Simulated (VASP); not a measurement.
# AcS2 (Fm-3m) in VASP: further runs, part 2 of 2

VASP 6.6.1.

## (3) Single point, PBEsol (34.04 Å³/atom)

This run uses another cell than the first one, of 34.04 Å³/atom.

INCAR reads:

```
SYSTEM = AcS2
PREC = Accurate
ENCUT = 500
EDIFF = 1E-6
ISMEAR = 0
SIGMA = 0.05
LREAL = .False.
LASPH = .True.
NELM = 200
ALGO = Normal
ISIF = 2
LWAVE = .False.
LCHARG = .True.
GGA = PS
LELF = .True.
LVHAR = .True.
NBANDS = 18
GGA_COMPAT = .False.
LMAXMIX = 6
```

KPOINTS reads:

```
regular mesh
0
Gamma
  4 4 4
  0 0 0
```

POSCAR reads:

```
AcS2
1.0
    0.0000000000      3.7099677389      3.7099677389
    3.7099677389      0.0000000000      3.7099677389
    3.7099677389      3.7099677389      0.0000000000
Ac S
1 2
Direct
    0.0000000000      0.0000000000      0.0000000000
    0.2500000000      0.2500000000      0.2500000000
    0.7500000000      0.7500000000      0.7500000000
```

Potentials or basis: VASP PAW PBE potentials, release 64 (Ac, S).

On the command line:

```sh
> cat potpaw_PBE.64/Ac/POTCAR potpaw_PBE.64/S/POTCAR > POTCAR
> mpirun -np 1 vasp_std > vasp.out
```

OUTCAR:

```text
SYSTEM = AcS2
   PREC = Accurate
   ENCUT = 500
   EDIFF = 1E-6
   ISMEAR = 0
   LREAL = .False.
   LASPH = .True.
   NELM = 200
   ISIF = 2
   GGA = PS

 ion  position               nearest neighbor table
   1  0.000  0.000  0.000-   2 3.21   3 3.21   3 3.21   3 3.21   3 3.21   2 3.21   2 3.21   2 3.21

   2  0.250  0.250  0.250-   1 3.21   1 3.21   1 3.21   1 3.21
   3  0.750  0.750  0.750-   1 3.21   1 3.21   1 3.21   1 3.21

  LATTYP: Found a face centered cubic cell.
 ALAT       =     7.4199354778

  Lattice vectors:

 A1 = (   0.0000000000,   3.7099677389,   3.7099677389)
 A2 = (   3.7099677389,   0.0000000000,   3.7099677389)
 A3 = (   3.7099677389,   3.7099677389,   0.0000000000)

Analysis of symmetry for initial positions (statically):
=====================================================================
 Subroutine PRICEL returns:
 Original cell was already a primitive cell.

 Routine SETGRP: Setting up the symmetry group for a
 face centered cubic supercell.

 Subroutine GETGRP returns: Found 48 space group operations
 (whereof 48 operations were pure point group operations)
 out of a pool of 48 trial point group operations.

The static configuration has the point symmetry O_h .

Analysis of symmetry for dynamics (positions and initial velocities):
=====================================================================
 Subroutine PRICEL returns:
 Original cell was already a primitive cell.

 Routine SETGRP: Setting up the symmetry group for a
 face centered cubic supercell.

 Subroutine GETGRP returns: Found 48 space group operations
 (whereof 48 operations were pure point group operations)
 out of a pool of 48 trial point group operations.

The dynamic configuration has the point symmetry O_h .

 Subroutine INISYM returns: Found 48 space group operations
 (whereof 48 operations are pure point group operations),
 and found     1 'primitive' translations

----------------------------------------------------------------------------------------

                                     Primitive cell

  volume of cell :     102.1270

  direct lattice vectors                    reciprocal lattice vectors
     0.000000000  3.709967739  3.709967739    -0.134772061  0.134772061  0.134772061
     3.709967739  0.000000000  3.709967739     0.134772061 -0.134772061  0.134772061
     3.709967739  3.709967739  0.000000000     0.134772061  0.134772061 -0.134772061

  length of vectors
     5.246686692  5.246686692  5.246686692     0.233432058  0.233432058  0.233432058

  position of ions in fractional coordinates (direct lattice)
     0.000000000  0.000000000  0.000000000
     0.250000000  0.250000000  0.250000000
     0.750000000  0.750000000  0.750000000

  ion indices of the primitive-cell ions
   primitive index   ion index
                 1           1
                 2           2
                 3           3

----------------------------------------------------------------------------------------

 KPOINTS: regular mesh

Automatic generation of k-mesh.
 Grid dimensions read from file:
 generate k-points for:    4    4    4

 Generating k-lattice:

  Cartesian coordinates                     Fractional coordinates (reciprocal lattice)
    -0.033693015  0.033693015  0.033693015     0.250000000  0.000000000  0.000000000
     0.033693015 -0.033693015  0.033693015     0.000000000  0.250000000  0.000000000
     0.033693015  0.033693015 -0.033693015     0.000000000  0.000000000  0.250000000

  Length of vectors
     0.058358014  0.058358014  0.058358014

  Shift w.r.t. Gamma in fractional coordinates (k-lattice)
     0.000000000  0.000000000  0.000000000

 Subroutine IBZKPT returns following result:
 ===========================================

 Found      8 irreducible k-points:

 Following reciprocal coordinates:
            Coordinates               Weight
  0.000000  0.000000  0.000000      1.000000
  0.250000  0.000000  0.000000      8.000000
  0.500000  0.000000  0.000000      4.000000
  0.250000  0.250000  0.000000      6.000000
  0.500000  0.250000  0.000000     24.000000
 -0.250000  0.250000  0.000000     12.000000
  0.500000  0.500000  0.000000      3.000000
 -0.250000  0.500000  0.250000      6.000000
   k-points           NKPTS =      8   k-points in BZ     NKDIM =      8   number of bands    NBANDS=     18
   number of dos      NEDOS =    301   number of ions     NIONS =      3
   total plane-waves  NPLWV =  64000
   dimension x,y,z NGX =    40 NGY =   40 NGZ =   40
   dimension x,y,z NGXF=    80 NGYF=   80 NGZF=   80
   ions per type =               1   2
   NGX,Y,Z   is equivalent  to a cutoff of  12.67, 12.67, 12.67 a.u.
   NGXF,Y,Z  is equivalent  to a cutoff of  25.35, 25.35, 25.35 a.u.
 SYSTEM =  AcS2
   PREC   = accura    normal or accurate (medium, high low for compatibility)
   ISTART =      0    job   : 0-new  1-cont  2-samecut
   ICHARG =      2    charge: 1-file 2-atom 10-const
   ISPIN  =      1    spin polarized calculation?
   LNONCOLLINEAR =      F non collinear calculations
   LSORBIT =      F    spin-orbit coupling
   LASPH  =      T    aspherical Exc in radial PAW
   ENCUT  =  500.0 eV  36.75 Ry    6.06 a.u.   9.57  9.57  9.57*2*pi/ulx,y,z
   NELM   =    200;   NELMIN=  2; NELMDL= -5     # of ELM steps
   EDIFF  = 0.1E-05   stopping-criterion for ELM
   LREAL  =      F    real-space projection
   EDIFFG = 0.1E-04   stopping-criterion for IOM
   NSW    =      0    number of steps for IOM
   IBRION =     -1    ionic relax: 0-MD 1-quasi-New 2-CG
   NFREE  =      0    steps in history (QN), initial steepest desc. (CG)
   ISIF   =      2    stress and relaxation
   ISYM   =      2    0-nonsym 1-usesym 2-fastsym
   POTIM  = 0.5000    time-step for ionic-motion
   TEBEG  =    0.0;   TEEND  =   0.0 temperature during run
   PSTRESS=    0.0 pullay stress
   NELECT =      23.0000    total number of electrons
   NUPDOWN=      -1.0000    fix difference up-down
   EMIN   =  10.00;   EMAX   =-10.00  energy-range for DOS
[... 5 lines left out ...]
     AMIX     =   0.40;   BMIX     =  1.00
     AMIX_MAG =   1.60;   BMIX_MAG =  1.00
  volume/ion in A,a.u.               =      34.04       229.73
  Fermi-wavevector in a.u.,A,eV,Ry     =   0.996026  1.882216 13.497900  0.992068
  Thomas-Fermi vector in A             =   2.128086
   LORBIT       =      0    0 simple, 1 ext, 2 COOP (PROOUT), +10 PAW based schemes
   GGA     = PS    functional components
   LHFCALC =     F    Hartree Fock is set to
   AEXX    =    0.0000 exact exchange contribution
   IVDW    =     0    specifies the selected vdW correction
   LEPSILON=     F    determine dielectric tensor
   LRPA    =     F    only Hartree local field effects (RPA)
 non-spin polarized calculation
 Gauss-broadening in eV      SIGMA  =   0.05
  energy-cutoff  :      500.00
  volume of cell :      102.13
 maximum number of plane-waves:      2637
 NGX is ok and might be reduce to    40
   NGX = 19   NGY = 19   NGZ = 19

 number of electron      22.9999998 magnetization

 Free energy of the ion-electron system (eV)
  ---------------------------------------------------
  ext. energy  EPLUGINS =         0.00000000
  ---------------------------------------------------
  free energy    TOTEN  =       -17.38506604 eV

  energy without entropy =      -17.37868519  energy(sigma->0) =      -17.38187561

 E-fermi :   2.2217     XC(G=0):  -8.6047

 val. band max:        2.0358715293   @ k =  -0.2500   0.5000   0.2500
 cond. band min:       2.2390430144   @ k =   0.0000   0.0000   0.0000
 fundamental gap:      0.2031714851
 Fermi energy:         2.2217485157

 k-point     1 :       0.0000    0.0000    0.0000
  band No.  band energies     occupation
      1     -31.9205      2.00000
      2     -11.5410      2.00000
      3     -11.5410      2.00000
      4     -11.5410      2.00000
      5      -8.9354      2.00000
      6      -7.9215      2.00000
[... 10 lines left out ...]
     17       8.8182      0.00000
     18       8.8861      0.00000
[... 127 lines left out ...]
 k-point     8 :      -0.2500    0.5000    0.2500
  band No.  band energies     occupation
      1     -31.9171      2.00000
      2     -11.7753      2.00000
      3     -11.7753      2.00000
      4     -11.6020      2.00000
      5      -8.0977      2.00000
      6      -8.0977      2.00000
[... 10 lines left out ...]
     17       8.3056      0.00000
     18       8.3267      0.00000

------------------------ aborting loop because EDIFF is reached ----------------------------------------

  FORCE on cell =-STRESS in cart. coord.  units (eV):
  Direction    XX          YY          ZZ          XY          YZ          ZX
  --------------------------------------------------------------------------------------
  -------------------------------------------------------------------------------------
  Total       -5.2560212     -5.2560212     -5.2560212      0.0000000      0.0000000     -0.0000000
  in kB      -82.4569548    -82.4569548    -82.4569548      0.0000000      0.0000000     -0.0000000
  external PRESSURE =     -82.4569548 kB  Pullay stress =       0.0000000 kB

 VOLUME and BASIS-vectors are now :
 -----------------------------------------------------------------------------
  energy-cutoff  :      500.00
  volume of cell :      102.13
      direct lattice vectors                 reciprocal lattice vectors
     0.000000000  3.709967739  3.709967739    -0.134772061  0.134772061  0.134772061
     3.709967739  0.000000000  3.709967739     0.134772061 -0.134772061  0.134772061
     3.709967739  3.709967739  0.000000000     0.134772061  0.134772061 -0.134772061

 POSITION                                       TOTAL-FORCE (eV/Angst)
 -----------------------------------------------------------------------------------
      0.00000      0.00000      0.00000         0.000000      0.000000     -0.000000
      1.85498      1.85498      1.85498        -0.000000     -0.000000     -0.000000
      5.56495      5.56495      5.56495         0.000000      0.000000      0.000000
 -----------------------------------------------------------------------------------
    total drift:                               -0.000000     -0.000000      0.000000

  FREE ENERGIE OF THE ION-ELECTRON SYSTEM (eV)
  ---------------------------------------------------
  free  energy   TOTEN  =       -17.3850660360 eV

  energy  without entropy=      -17.3786851857  energy(sigma->0) =      -17.38187561
```

OSZICAR:

```text
N       E                     dE             d eps       ncg     rms          rms(c)
DAV:   1     0.189183363587E+03    0.18918E+03   -0.87423E+03   288   0.105E+03
DAV:   2     0.120263615969E+02   -0.17716E+03   -0.17279E+03   328   0.244E+02
DAV:   3    -0.160748681960E+02   -0.28101E+02   -0.27594E+02   418   0.972E+01
DAV:   4    -0.177518712696E+02   -0.16770E+01   -0.15100E+01   528   0.241E+01
DAV:   5    -0.177788184837E+02   -0.26947E-01   -0.26926E-01   440   0.263E+00    0.109E+01
DAV:   6    -0.173890340213E+02    0.38978E+00   -0.10998E+00   406   0.443E+00    0.752E+00
DAV:   7    -0.173828473976E+02    0.61866E-02   -0.45234E-01   512   0.312E+00    0.249E+00
DAV:   8    -0.173833111545E+02   -0.46376E-03   -0.69488E-02   412   0.125E+00    0.253E-01
DAV:   9    -0.173840674740E+02   -0.75632E-03   -0.62398E-03   454   0.466E-01    0.122E-01
DAV:  10    -0.173847980647E+02   -0.73059E-03   -0.61052E-04   398   0.137E-01    0.427E-02
DAV:  11    -0.173850401772E+02   -0.24211E-03   -0.44224E-04   422   0.914E-02    0.213E-02
DAV:  12    -0.173850644225E+02   -0.24245E-04   -0.78731E-05   406   0.488E-02    0.483E-03
DAV:  13    -0.173850657870E+02   -0.13645E-05   -0.32499E-06   414   0.127E-02    0.357E-03
DAV:  14    -0.173850660360E+02   -0.24895E-06   -0.10569E-06   320   0.626E-03
   1 F= -.17385066E+02 E0= -.17381876E+02  d E =-.638085E-02
```

stdout:

```text
POSCAR found type information on POSCAR AcS
 POSCAR found :  2 types and       3 ions
 scaLAPACK will be used
 -----------------------------------------------------------------------------
|                                                                             |
|                                                                             |
|     You enforced a specific xc type in the INCAR file but a different       |
|     I HOPE YOU KNOW WHAT YOU ARE DOING!                                     |
|                                                                             |
 -----------------------------------------------------------------------------

 LDA part: xc-table for (Slater+PW92), standard interpolation
 POSCAR, INCAR and KPOINTS ok, starting setup
 FFT: planning ... GRIDC
 FFT: planning ... GRID_SOFT
 FFT: planning ... GRID
 WAVECAR not read
 entering main loop
```

It took 43 s on 1 thread of Intel Xeon 8259CL, shared host; peak memory 0.24 GiB.

Results:

```yaml
Free_energy: -17.3851 eV
Pressure: -8.2 GPa
Band_gap_on_the_k_mesh: zero (an odd number of electrons rules out a gap without spin polarisation)
```

Caveat: the k points lie up to 0.37 Å⁻¹ apart, too coarse for converged energies and pressures of a metal; the PAW data sets were made with another functional, which shifts forces and pressure a little; spin-orbit coupling is left out, which moves the levels of the heavy elements; an odd number of electrons without spin polarisation forces a metal; a magnetic or distorted state may lie lower.

The gap in the log of VASP goes by the Fermi energy; the results here count the filled bands.